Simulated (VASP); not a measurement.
A run of VASP 6.6.1:

INCAR

```
PREC = Accurate
ENCUT = 520
EDIFF = 1E-6
ISMEAR = 0
SIGMA = 0.1
LREAL = False
LASPH = True
NELM = 60
ALGO = Normal
ISIF = 2
LWAVE = False
LCHARG = False
LDIPOL = True
IDIPOL = 3
DIPOL = 0.5 0.5 0.326
GGA = PE
NBANDS = 33
```

File KPOINTS:

```
Automatic mesh
0
Gamma
  6 6 1
```

The input POSCAR:

```
Al12O
1.0
    5.7135165837      0.0000000000      0.0000000000
   -2.8567582918      4.9480505064      0.0000000000
    0.0000000000      0.0000000000     20.1013782092
Al O
12 1
Direct
    0.3333333333      0.1666666667      0.1989913308
    0.3333333333      0.6666666667      0.1989913308
    0.8333333333      0.1666666667      0.1989913308
    0.8333333333      0.6666666667      0.1989913308
    0.1666666667      0.3333333333      0.3134471539
    0.1666666667      0.8333333333      0.3134471539
    0.6666666667      0.3333333333      0.3134471539
    0.6666666667      0.8333333333      0.3134471539
    0.0000000000      0.0000000000      0.4278999241
    0.0000000000      0.5000000000      0.4278999241
    0.5000000000      0.0000000000      0.4278999241
    0.5000000000      0.5000000000      0.4278999241
    0.1666666667      0.3333333333      0.4721734374
```

Potentials or basis: VASP PAW PBE potentials, release 64 (Al, O).

The run is started by

```sh
$ cat potpaw_PBE.64/Al/POTCAR potpaw_PBE.64/O/POTCAR > POTCAR
$ mpirun -np 1 vasp_std > vasp.out
```

Hardware: 1 thread of Intel(R) Xeon(R) 6975P-C (Granite Rapids), with other jobs on the host.

How long does it take, and how much memory?

It took 5.9 min on 1 thread of Intel(R) Xeon(R) 6975P-C (Granite Rapids), with other jobs on the host, peak memory 0.57 GiB. Counts: scf iterations 25, k points 7.
